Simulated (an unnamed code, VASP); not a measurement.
Two plane-wave programs on TiAsS3

```
Ti As S
1.0
     3.13702    1.81116    5.78171
    -3.13702    1.81116    5.78171
     0.00000   -3.62232    5.78171
Ti As S
2 2 6
Direct
  0.48946 0.48946 0.48946
  0.98946 0.98946 0.98946
  0.29192 0.29192 0.29192
  0.79192 0.79192 0.79192
  0.60217 0.21419 0.87125
  0.21419 0.87125 0.60217
  0.87125 0.60217 0.21419
  0.71419 0.10217 0.37125
  0.10217 0.37125 0.71419
  0.37125 0.71419 0.10217
```

Alike in both runs: task single point; functional PBE; k mesh 3 × 3 × 3; occupations gaussian, width 0.1 eV; collinear spin.

```csv
,VASP,unnamed code
version,VASP 6.6.1,unnamed code
potentials or method,"VASP PAW PBE potentials, release 64 (Ti_sv, As, S)","scalar-relativistic, plane waves, PAW"
plane-wave cutoff (eV),500,420
valence electrons in the cell,70,90
```

|  | VASP | unnamed code | unnamed code less VASP |
| --- | --- | --- | --- |
| gap on the k mesh at the Fermi level (eV) | none | none | - |
| pressure (GPa) | -0.1 | 0.3 | +0.37 |
| traceless stress, the component that is largest in VASP (GPa) | 0.03 | -0.37 | -0.399 |
| rms of the force components (eV/Å) | 0.049 | 0.051 | +0.0019 |
| net moment per atom (μB) | 0.06 | 0.19 | +0.134 |
| size of the moment on the site where the two differ most (μB) | 0.29 | 0.67 | +0.388 |

The net moments are unlike, so the other rows may belong to different states. Site moments also hang on the region over which each program counts them. Atom by atom the forces differ by 0.058 eV/Å (rms over components). A gap of «none» marks a metal or a gap that the smearing closes. VASP's potentials hold 70 valence electrons a cell and the unnamed code's 90, so a difference there can come from the potentials and not from the codes.

The k mesh is coarse, so the values compare programs but aren't converged.

Time and hardware:

- unnamed code: 31 s of wall time on 1 thread of an AMD EPYC 7R43 (Zen 3), started by `dft run input.yaml --threads 1 --pin off --max-ram 2560MiB --backend cpu --events-out ev --progress --plain --runs-dir out`.

Each run was timed once on a host shared with other jobs, which can slow it. A run may also have computed things that aren't shown. The unnamed code was a development build. These times show the scale of the cost.
